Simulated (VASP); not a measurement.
# Si2W (I4/mmm) in VASP: single point with r2SCAN

Aim: the single point of Si2W with r2SCAN.

Program: VASP 6.6.1. These are calculated values, not measurements. Logs are shortened: lines on timing, memory, paths and dates and some standing lists are left out, and cuts for length are marked.

### Step 1. The cell of the first run

Symmetry: I4/mmm, No. 139, tetragonal system. Conventional cell: a = 3.323 Å, b = 3.323 Å, c = 8.018 Å, α = 90.00°, β = 90.00°, γ = 90.00°. Si (site symmetry 4mm) has 9 Si at 2.62 to 3.32 Å and 5 W at 2.69 to 2.70 Å within 3.5 Å. Within 3.5 Å of W (site symmetry 4/mmm) lie 10 Si at 2.69 to 2.70 Å and 4 W at 3.32 Å.

### Step 2. Single point, r2SCAN (14.76 Å³/atom)

The input, POSCAR:

```
Si2W
1.0
   -1.6614900107      1.6614900107      4.0088874260
    1.6614900107     -1.6614900107      4.0088874260
    1.6614900107      1.6614900107     -4.0088874260
Si W
2 1
Direct
    0.3367226555      0.3367226555      0.0000000000
    0.6632773445      0.6632773445      0.0000000000
    0.0000000000      0.0000000000      0.0000000000
```

The input, INCAR.step1:

```
ALGO = Normal
EDIFF = 1E-4
ENCUT = 520
GGA = PE
ISMEAR = 0
LASPH = True
LCHARG = False
LREAL = False
LWAVE = True
NBANDS = 18
NELM = 80
PREC = Accurate
SIGMA = 0.1
```

The input, INCAR.step2:

```
ALGO = Normal
EDIFF = 1E-7
ENCUT = 520
ISIF = 2
ISMEAR = 0
ISTART = 1
LASPH = True
LCHARG = True
LELF = True
LMIXTAU = True
LREAL = False
LVHAR = True
LWAVE = False
METAGGA = R2SCAN
NBANDS = 18
NELM = 80
PREC = Accurate
SIGMA = 0.1
```

The input, KPOINTS:

```
k-points
0
Gamma
  18 18 18
```

Potentials or basis: VASP PAW PBE potentials, release 64 (Si, W_sv).

Command:

```sh
cat potpaw_PBE.64/Si/POTCAR potpaw_PBE.64/W_sv/POTCAR > POTCAR
cp INCAR.step1 INCAR
mpirun -np 1 vasp_std > vasp.out
cp INCAR.step2 INCAR
mpirun -np 1 vasp_std > vasp.out
```

OUTCAR:

```text
EDIFF = 1E-7
   ENCUT = 520
   ISIF = 2
   ISMEAR = 0
   ISTART = 1
   LASPH = True
   LREAL = False
   METAGGA = R2SCAN
   NELM = 80
   PREC = Accurate

 ion  position               nearest neighbor table
   1  0.337  0.337  0.000-   2 2.62   3 2.69   3 2.69   3 2.69   3 2.69   3 2.70   2 2.73   2 2.73
                             2 2.73   2 2.73
   2  0.663  0.663  0.000-   1 2.62   3 2.69   3 2.69   3 2.69   3 2.69   3 2.70   1 2.73   1 2.73
                             1 2.73   1 2.73
   3  0.000  0.000  0.000-   2 2.69   2 2.69   2 2.69   1 2.69   2 2.69   1 2.69   1 2.69   1 2.69
                             1 2.70   2 2.70

  LATTYP: Found a body centered tetragonal cell.
 ALAT       =     3.3229800214
 C/A-ratio  =     2.4128266798

  Lattice vectors:

 A1 = (  -1.6614900107,   1.6614900107,   4.0088874260)
 A2 = (   1.6614900107,  -1.6614900107,   4.0088874260)
 A3 = (   1.6614900107,   1.6614900107,  -4.0088874260)

Analysis of symmetry for initial positions (statically):
=====================================================================
 Subroutine PRICEL returns:
 Original cell was already a primitive cell.

 Routine SETGRP: Setting up the symmetry group for a
 body centered tetragonal supercell.

 Subroutine GETGRP returns: Found 16 space group operations
 (whereof 16 operations were pure point group operations)
 out of a pool of 16 trial point group operations.

The static configuration has the point symmetry D_4h.

Analysis of symmetry for dynamics (positions and initial velocities):
=====================================================================
 Subroutine PRICEL returns:
 Original cell was already a primitive cell.

 Routine SETGRP: Setting up the symmetry group for a
 body centered tetragonal supercell.

 Subroutine GETGRP returns: Found 16 space group operations
 (whereof 16 operations were pure point group operations)
 out of a pool of 16 trial point group operations.

The dynamic configuration has the point symmetry D_4h.

 Subroutine INISYM returns: Found 16 space group operations
 (whereof 16 operations are pure point group operations),
 and found     1 'primitive' translations

----------------------------------------------------------------------------------------

                                     Primitive cell

[... 84 lines left out ...]
   ISTART =      1    job   : 0-new  1-cont  2-samecut
   ICHARG =      0    charge: 1-file 2-atom 10-const
   ISPIN  =      1    spin polarized calculation?
   LNONCOLLINEAR =      F non collinear calculations
   LSORBIT =      F    spin-orbit coupling
   LASPH  =      T    aspherical Exc in radial PAW
   ENCUT  =  520.0 eV  38.22 Ry    6.18 a.u.   8.64  8.64  8.64*2*pi/ulx,y,z
   NELM   =     80;   NELMIN=  2; NELMDL=  0     # of ELM steps
   EDIFF  = 0.1E-06   stopping-criterion for ELM
   LREAL  =      F    real-space projection
   EDIFFG = 0.1E-05   stopping-criterion for IOM
   NSW    =      0    number of steps for IOM
   IBRION =     -1    ionic relax: 0-MD 1-quasi-New 2-CG
   NFREE  =      0    steps in history (QN), initial steepest desc. (CG)
   ISIF   =      2    stress and relaxation
   ISYM   =      2    0-nonsym 1-usesym 2-fastsym
   POTIM  = 0.5000    time-step for ionic-motion
   TEBEG  =    0.0;   TEEND  =   0.0 temperature during run
   PSTRESS=    0.0 pullay stress
   NELECT =      22.0000    total number of electrons
   NUPDOWN=      -1.0000    fix difference up-down
   EMIN   =  10.00;   EMAX   =-10.00  energy-range for DOS
   EFERMI =   0.00;   METHOD = LEGACY
   ISMEAR =     0;   SIGMA  =   0.10  broadening in eV -4-tet -1-fermi 0-gaus
   EFERMI_NEDOS =   21; number of points for ismear=-14 and -15
   IALGO  =     38    algorithm
   IMIX   =      4    mixing-type and parameters
     AMIX     =   0.40;   BMIX     =  1.00
     AMIX_MAG =   1.60;   BMIX_MAG =  1.00
  volume/ion in A,a.u.               =      14.76        99.58
  Fermi-wavevector in a.u.,A,eV,Ry     =   1.296749  2.450500 22.878988  1.681558
  Thomas-Fermi vector in A             =   2.428186
   LORBIT       =      0    0 simple, 1 ext, 2 COOP (PROOUT), +10 PAW based schemes
   METAGGA = R2SCAN    functional components
   LHFCALC =     F    Hartree Fock is set to
   AEXX    =    0.0000 exact exchange contribution
   IVDW    =     0    specifies the selected vdW correction
   LEPSILON=     F    determine dielectric tensor
   LRPA    =     F    only Hartree local field effects (RPA)
 non-spin polarized calculation
 Gauss-broadening in eV      SIGMA  =   0.10
  energy-cutoff  :      520.00
  volume of cell :       44.27
 maximum number of plane-waves:      1209
   NGX = 17   NGY = 17   NGZ = 17

 number of electron      22.0000000 magnetization

 Free energy of the ion-electron system (eV)
  ---------------------------------------------------
  ext. energy  EPLUGINS =         0.00000000
  ---------------------------------------------------
  free energy    TOTEN  =       -69.57695866 eV

  energy without entropy =      -69.57587353  energy(sigma->0) =      -69.57641610

 E-fermi :  10.6112     XC(G=0): -13.0243

 val. band max:       10.6071300750   @ k =  -0.1111  -0.1111   0.0556
 cond. band min:      10.6276595225   @ k =  -0.1667  -0.1667   0.1111
 fundamental gap:      0.0205294475
 Fermi energy:        10.6112121649

 k-point     1 :       0.0000    0.0000    0.0000
  band No.  band energies     occupation
      1     -65.3076      2.00000
      2     -28.8745      2.00000
      3     -28.8745      2.00000
      4     -28.8380      2.00000
      5      -3.4034      2.00000
      6       4.0035      2.00000
[... 481 lines left out ...]
      5      -2.5199      2.00000
      6       3.9880      2.00000
[... 10 lines left out ...]
     17      16.6014      0.00000
     18      18.9606      0.00000

 [... further k-points ...]
[... 5 lines left out ...]
  --------------------------------------------------------------------------------------
  -------------------------------------------------------------------------------------
  Total       -4.8901534     -4.8901534     -4.9370064      0.0000000      0.0000000      0.0000000
  in kB     -176.9920451   -176.9920451   -178.6878200      0.0000000      0.0000000      0.0000000
  external PRESSURE =    -177.5573034 kB  Pullay stress =       0.0000000 kB

 VOLUME and BASIS-vectors are now :
 -----------------------------------------------------------------------------
  energy-cutoff  :      520.00
  volume of cell :       44.27
      direct lattice vectors                 reciprocal lattice vectors
    -1.661490011  1.661490011  4.008887426     0.000000000  0.300934701  0.124722884
     1.661490011 -1.661490011  4.008887426     0.300934701  0.000000000  0.124722884
     1.661490011  1.661490011 -4.008887426     0.300934701  0.300934701  0.000000000

 POSITION                                       TOTAL-FORCE (eV/Angst)
 -----------------------------------------------------------------------------------
      0.00000      0.00000      2.69977         0.000000      0.000000     -0.005308
      0.00000      0.00000      5.31801        -0.000000     -0.000000      0.005308
      0.00000      0.00000      0.00000         0.000000      0.000000      0.000000
 -----------------------------------------------------------------------------------
    total drift:                               -0.000000      0.000000     -0.000000

  FREE ENERGIE OF THE ION-ELECTRON SYSTEM (eV)
  ---------------------------------------------------
  free  energy   TOTEN  =       -69.5769586613 eV

  energy  without entropy=      -69.5758735335  energy(sigma->0) =      -69.57641610
```

Run time: 29 min. Hardware: 1 thread of Intel Xeon Platinum 8259CL at 2.50GHz (Skylake/Cascade Lake), shared host; peak memory 0.49 GiB.

What came out:

```yaml
Free_energy: -69.5770 eV
Pressure: -17.8 GPa
Largest_force: 0.005 eV/Å
Band_gap_on_the_k_mesh: zero (bands 11 and 12 overlap by 1.06 eV)
```

Forces in eV/Å, atoms in the order of the input:
```
Si   0.000  0.000 -0.005
Si   0.000  0.000  0.005
W    0.000  0.000  0.000
```

Stress tensor (GPa, compression positive):
```
-17.70   0.00   0.00
  0.00 -17.70   0.00
  0.00   0.00 -17.87
```

Levels at points of the mesh, in eV from the Fermi level:
| k point | band 7 | band 8 | band 9 | band 10 | band 11 | band 12 | band 13 | band 14 | band 15 | band 16 |
| --- | --- | --- | --- | --- | --- | --- | --- | --- | --- | --- |
| (0.00, 0.00, 0.00) | -3.81 | -2.92 | -2.74 | -2.74 | 0.47 | 2.49 | 2.80 | 2.80 | 3.68 | 4.54 |
| (0.50, 0.00, 0.00) | -5.60 | -4.86 | -2.79 | -2.47 | -0.37 | 2.59 | 2.82 | 3.94 | 4.12 | 5.27 |
| (0.50, 0.50, 0.00) | -5.89 | -5.63 | -4.88 | -3.01 | -2.00 | 2.85 | 2.86 | 2.96 | 3.98 | 4.50 |
| (0.50, 0.50, 0.50) | -3.41 | -2.32 | -0.93 | -0.93 | -0.45 | -0.45 | 0.63 | 4.47 | 4.72 | 6.83 |

Caveat: the cell stands under tension; the PAW data sets were made with another functional, which shifts forces and pressure a little; spin-orbit coupling is left out, which moves the levels of the heavy elements.

The gap in the log of VASP goes by the Fermi energy; the results here count the filled bands.